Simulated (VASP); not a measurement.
# TiTe (P6/mmm) in VASP: single point with PBE

Aim: the single point of TiTe with PBE.

Program: VASP 6.6.1. These are calculated values, not measurements. Logs are shortened: lines on timing, memory, paths and dates and some standing lists are left out, and cuts for length are marked.

## (1) The cell of the first run

Symmetry: P6/mmm, No. 191, hexagonal system. Conventional cell: a = 3.450 Å, b = 3.450 Å, c = 5.835 Å, α = 90.00°, β = 90.00°, γ = 120.00°. Within 3.8 Å of Ti (site symmetry 6/mmm) lie 2 Te at 2.92 Å and 6 Ti at 3.45 Å. Te (site symmetry 6/mmm) has 2 Ti at 2.92 Å and 6 Te at 3.45 Å within 3.8 Å.

## (2) Single point, PBE

Contents of INCAR:

```
SYSTEM = TiTe
ALGO = Normal
EDIFF = 1E-7
ENCUT = 520
GGA = PE
ISIF = 2
ISMEAR = 0
LASPH = .True.
LCHARG = .False.
LREAL = .False.
LWAVE = .False.
NBANDS = 16
NELM = 60
PREC = Accurate
SIGMA = 0.1
```

Contents of KPOINTS:

```
k-points
0
Gamma
  6 6 4
  0 0 0
```

Contents of POSCAR:

```
TiTe
1.0
    3.4500242700      0.0000000000      0.0000000000
   -1.7250121300      2.9878086600      0.0000000000
    0.0000000000      0.0000000000      5.8351257800
Ti Te
1 1
Direct
    0.0000000000      0.0000000000      0.5000000000
    0.0000000000      0.0000000000      0.0000000000
```

Potentials or basis: VASP PAW PBE potentials, release 64 (Ti_sv, Te).

Launch:

```sh
$ cat potpaw_PBE.64/Ti_sv/POTCAR potpaw_PBE.64/Te/POTCAR > POTCAR
$ mpirun -np 1 vasp_std > vasp.out
```

OUTCAR:

```text
SYSTEM = TiTe
   EDIFF = 1E-7
   ENCUT = 520
   GGA = PE
   ISIF = 2
   ISMEAR = 0
   LASPH = .True.
   LREAL = .False.
   NELM = 60
   PREC = Accurate

 ion  position               nearest neighbor table
   1  0.000  0.000  0.500-   2 2.92   2 2.92
   2  0.000  0.000  0.000-   1 2.92   1 2.92

  LATTYP: Found a hexagonal cell.
 ALAT       =     3.4500242700
 C/A-ratio  =     1.6913289077

  Lattice vectors:

 A1 = (   3.4500242700,   0.0000000000,   0.0000000000)
 A2 = (  -1.7250121300,   2.9878086600,   0.0000000000)
 A3 = (   0.0000000000,   0.0000000000,   5.8351257800)

Analysis of symmetry for initial positions (statically):
=====================================================================
 Subroutine PRICEL returns:
 Original cell was already a primitive cell.

 Routine SETGRP: Setting up the symmetry group for a
 hexagonal supercell.

 Subroutine GETGRP returns: Found 24 space group operations
 (whereof 24 operations were pure point group operations)
 out of a pool of 24 trial point group operations.

The static configuration has the point symmetry D_6h.

Analysis of symmetry for dynamics (positions and initial velocities):
=====================================================================
 Subroutine PRICEL returns:
 Original cell was already a primitive cell.

 Routine SETGRP: Setting up the symmetry group for a
 hexagonal supercell.

 Subroutine GETGRP returns: Found 24 space group operations
 (whereof 24 operations were pure point group operations)
 out of a pool of 24 trial point group operations.

The dynamic configuration has the point symmetry D_6h.

 Subroutine INISYM returns: Found 24 space group operations
 (whereof 24 operations are pure point group operations),
 and found     1 'primitive' translations

----------------------------------------------------------------------------------------

                                     Primitive cell

  volume of cell :      60.1485

  direct lattice vectors                    reciprocal lattice vectors
     3.450024270  0.000000000  0.000000000     0.289853033  0.167346726  0.000000000
    -1.725012130  2.987808660  0.000000000     0.000000000  0.334693454  0.000000000
     0.000000000  0.000000000  5.835125780     0.000000000  0.000000000  0.171375912

  length of vectors
     3.450024270  3.450024266  5.835125780     0.334693454  0.334693454  0.171375912

  position of ions in fractional coordinates (direct lattice)
     0.000000000  0.000000000  0.500000000
     0.000000000  0.000000000  0.000000000

  ion indices of the primitive-cell ions
   primitive index   ion index
                 1           1
                 2           2

----------------------------------------------------------------------------------------

 KPOINTS: k-points

Automatic generation of k-mesh.
 Grid dimensions read from file:
 generate k-points for:    6    6    4

 Generating k-lattice:

  Cartesian coordinates                     Fractional coordinates (reciprocal lattice)
     0.048308839  0.027891121  0.000000000     0.166666667  0.000000000  0.000000000
     0.000000000  0.055782242  0.000000000     0.000000000  0.166666667  0.000000000
     0.000000000  0.000000000  0.042843978     0.000000000  0.000000000  0.250000000

  Length of vectors
     0.055782242  0.055782242  0.042843978

  Shift w.r.t. Gamma in fractional coordinates (k-lattice)
     0.000000000  0.000000000  0.000000000

 Subroutine IBZKPT returns following result:
 ===========================================

 Found     21 irreducible k-points:

 Following reciprocal coordinates:
            Coordinates               Weight
  0.000000  0.000000  0.000000      1.000000
  0.166667  0.000000  0.000000      6.000000
  0.333333  0.000000  0.000000      6.000000
  0.500000  0.000000  0.000000      3.000000
  0.166667  0.166667  0.000000      6.000000
  0.333333  0.166667  0.000000     12.000000
[... 13 lines left out ...]
  0.333333  0.166667  0.500000     12.000000
  0.333333  0.333333  0.500000      2.000000
   k-points           NKPTS =     21   k-points in BZ     NKDIM =     21   number of bands    NBANDS=     16
   number of dos      NEDOS =    301   number of ions     NIONS =      2
   total plane-waves  NPLWV =  37632
   dimension x,y,z NGX =    28 NGY =   28 NGZ =   48
   dimension x,y,z NGXF=    56 NGYF=   56 NGZF=   96
   ions per type =               1   1
   NGX,Y,Z   is equivalent  to a cutoff of  13.49, 13.49, 13.68 a.u.
   NGXF,Y,Z  is equivalent  to a cutoff of  26.98, 26.98, 27.35 a.u.
 SYSTEM =  TiTe
   PREC   = accura    normal or accurate (medium, high low for compatibility)
   ISTART =      0    job   : 0-new  1-cont  2-samecut
   ICHARG =      2    charge: 1-file 2-atom 10-const
   ISPIN  =      1    spin polarized calculation?
   LNONCOLLINEAR =      F non collinear calculations
   LSORBIT =      F    spin-orbit coupling
   LASPH  =      T    aspherical Exc in radial PAW
   ENCUT  =  520.0 eV  38.22 Ry    6.18 a.u.   6.41  6.41 10.85*2*pi/ulx,y,z
   NELM   =     60;   NELMIN=  2; NELMDL= -5     # of ELM steps
   EDIFF  = 0.1E-06   stopping-criterion for ELM
   LREAL  =      F    real-space projection
   EDIFFG = 0.1E-05   stopping-criterion for IOM
   NSW    =      0    number of steps for IOM
   IBRION =     -1    ionic relax: 0-MD 1-quasi-New 2-CG
   NFREE  =      0    steps in history (QN), initial steepest desc. (CG)
   ISIF   =      2    stress and relaxation
   ISYM   =      2    0-nonsym 1-usesym 2-fastsym
   POTIM  = 0.5000    time-step for ionic-motion
   TEBEG  =    0.0;   TEEND  =   0.0 temperature during run
   PSTRESS=    0.0 pullay stress
   NELECT =      18.0000    total number of electrons
   NUPDOWN=      -1.0000    fix difference up-down
   EMIN   =  10.00;   EMAX   =-10.00  energy-range for DOS
   EFERMI =   0.00;   METHOD = LEGACY
   ISMEAR =     0;   SIGMA  =   0.10  broadening in eV -4-tet -1-fermi 0-gaus
   EFERMI_NEDOS =   21; number of points for ismear=-14 and -15
   IALGO  =     38    algorithm
   IMIX   =      4    mixing-type and parameters
     AMIX     =   0.40;   BMIX     =  1.00
     AMIX_MAG =   1.60;   BMIX_MAG =  1.00
  volume/ion in A,a.u.               =      30.07       202.95
  Fermi-wavevector in a.u.,A,eV,Ry     =   1.095025  2.069297 16.314464  1.199079
  Thomas-Fermi vector in A             =   2.231341
   LORBIT       =      0    0 simple, 1 ext, 2 COOP (PROOUT), +10 PAW based schemes
   GGA     = PE    functional components
   LHFCALC =     F    Hartree Fock is set to
   AEXX    =    0.0000 exact exchange contribution
   IVDW    =     0    specifies the selected vdW correction
   LEPSILON=     F    determine dielectric tensor
   LRPA    =     F    only Hartree local field effects (RPA)
 non-spin polarized calculation
 Gauss-broadening in eV      SIGMA  =   0.10
  energy-cutoff  :      520.00
  volume of cell :       60.15
 maximum number of plane-waves:      1639
 NGX is ok and might be reduce to    28
   NGX = 13   NGY = 13   NGZ = 21

 number of electron      18.0000001 magnetization

 Free energy of the ion-electron system (eV)
  ---------------------------------------------------
  ext. energy  EPLUGINS =         0.00000000
  ---------------------------------------------------
  free energy    TOTEN  =        -9.67351857 eV

  energy without entropy =       -9.65303634  energy(sigma->0) =       -9.66327746

 E-fermi :   5.4509     XC(G=0):  -9.3948

 val. band max:        5.4487210184   @ k =   0.5000   0.0000   0.2500
 cond. band min:       5.4613196601   @ k =   0.3333   0.1667   0.5000
 fundamental gap:      0.0125986417
 Fermi energy:         5.4508555065

 k-point     1 :       0.0000    0.0000    0.0000
  band No.  band energies     occupation
      1     -52.1549      2.00000
      2     -28.4393      2.00000
      3     -28.3138      2.00000
      4     -28.3138      2.00000
      5      -7.0738      2.00000
      6       1.3937      2.00000
[... 8 lines left out ...]
     15      13.3365      0.00000
     16      13.9018      0.00000

 k-point     2 :       0.1667    0.0000    0.0000
  band No.  band energies     occupation
      1     -52.1529      2.00000
      2     -28.4366      2.00000
      3     -28.3347      2.00000
      4     -28.3190      2.00000
      5      -6.7049      2.00000
      6       1.7361      2.00000
[... 8 lines left out ...]
     15      13.0779      0.00000
     16      13.3239      0.00000

 k-point     3 :       0.3333    0.0000    0.0000
  band No.  band energies     occupation
      1     -52.1487      2.00000
      2     -28.4314      2.00000
      3     -28.3762      2.00000
      4     -28.3293      2.00000
      5      -5.7456      2.00000
      6       2.0840      2.00000
[... 8 lines left out ...]
     15      11.6493      0.00000
     16      11.9420      0.00000

 k-point     4 :       0.5000    0.0000    0.0000
  band No.  band energies     occupation
      1     -52.1466      2.00000
      2     -28.4287      2.00000
      3     -28.3968      2.00000
      4     -28.3345      2.00000
      5      -5.0389      2.00000
      6       0.6169      2.00000
[... 8 lines left out ...]
     15       9.7729      0.00000
     16      11.0641      0.00000
[... 267 lines left out ...]
 k-point    19 :       0.1667    0.1667    0.5000
  band No.  band energies     occupation
      1     -52.1498      2.00000
      2     -28.4324      2.00000
      3     -28.3619      2.00000
      4     -28.3306      2.00000
      5      -5.9265      2.00000
      6       1.2024      2.00000
[... 8 lines left out ...]
     15      10.7154      0.00000
     16      12.2589      0.00000

 k-point    20 :       0.3333    0.1667    0.5000
  band No.  band energies     occupation
      1     -52.1466      2.00000
      2     -28.4284      2.00000
      3     -28.3863      2.00000
      4     -28.3450      2.00000
      5      -4.9731      2.00000
      6       1.2476      2.00000
[... 8 lines left out ...]
     15      11.2163      0.00000
     16      12.3577      0.00000

 k-point    21 :       0.3333    0.3333    0.5000
  band No.  band energies     occupation
      1     -52.1456      2.00000
      2     -28.4271      2.00000
      3     -28.3721      2.00000
      4     -28.3721      2.00000
      5      -4.5819      2.00000
      6       1.8743      2.00000
[... 8 lines left out ...]
     15       9.0102      0.00000
     16      13.4163      0.00000

------------------------ aborting loop because EDIFF is reached ----------------------------------------

  FORCE on cell =-STRESS in cart. coord.  units (eV):
  Direction    XX          YY          ZZ          XY          YZ          ZX
  --------------------------------------------------------------------------------------
  -------------------------------------------------------------------------------------
  Total       -2.5076066     -2.5076066     -5.1087957     -0.0000000      0.0000000      0.0000000
  in kB      -66.7951353    -66.7951352   -136.0830290     -0.0000001      0.0000000      0.0000000
  external PRESSURE =     -89.8910998 kB  Pullay stress =       0.0000000 kB

 VOLUME and BASIS-vectors are now :
 -----------------------------------------------------------------------------
  energy-cutoff  :      520.00
  volume of cell :       60.15
      direct lattice vectors                 reciprocal lattice vectors
     3.450024270  0.000000000  0.000000000     0.289853033  0.167346726  0.000000000
    -1.725012130  2.987808660  0.000000000     0.000000000  0.334693454  0.000000000
     0.000000000  0.000000000  5.835125780     0.000000000  0.000000000  0.171375912

 POSITION                                       TOTAL-FORCE (eV/Angst)
 -----------------------------------------------------------------------------------
      0.00000      0.00000      2.91756         0.000000      0.000000      0.000000
      0.00000      0.00000      0.00000        -0.000000      0.000000      0.000000
 -----------------------------------------------------------------------------------
    total drift:                               -0.000000     -0.000000      0.000000

  FREE ENERGIE OF THE ION-ELECTRON SYSTEM (eV)
  ---------------------------------------------------
  free  energy   TOTEN  =        -9.6735185738 eV

  energy  without entropy=       -9.6530363389  energy(sigma->0) =       -9.66327746
```

Wall time 16 s (1 thread of Intel Xeon Platinum 8488C (Sapphire Rapids), shared host); peak memory 0.19 GiB.

What came out:

| Item | Value |
| --- | --- |
| Free energy | -9.6735 eV |
| Pressure | -9.0 GPa |
| Band gap on the k mesh | zero (band 9 reaches 5.97 eV, above the bottom of band 10 at 5.25 eV) |

Caveat: spin-orbit coupling is left out, which moves the levels of the heavy elements.
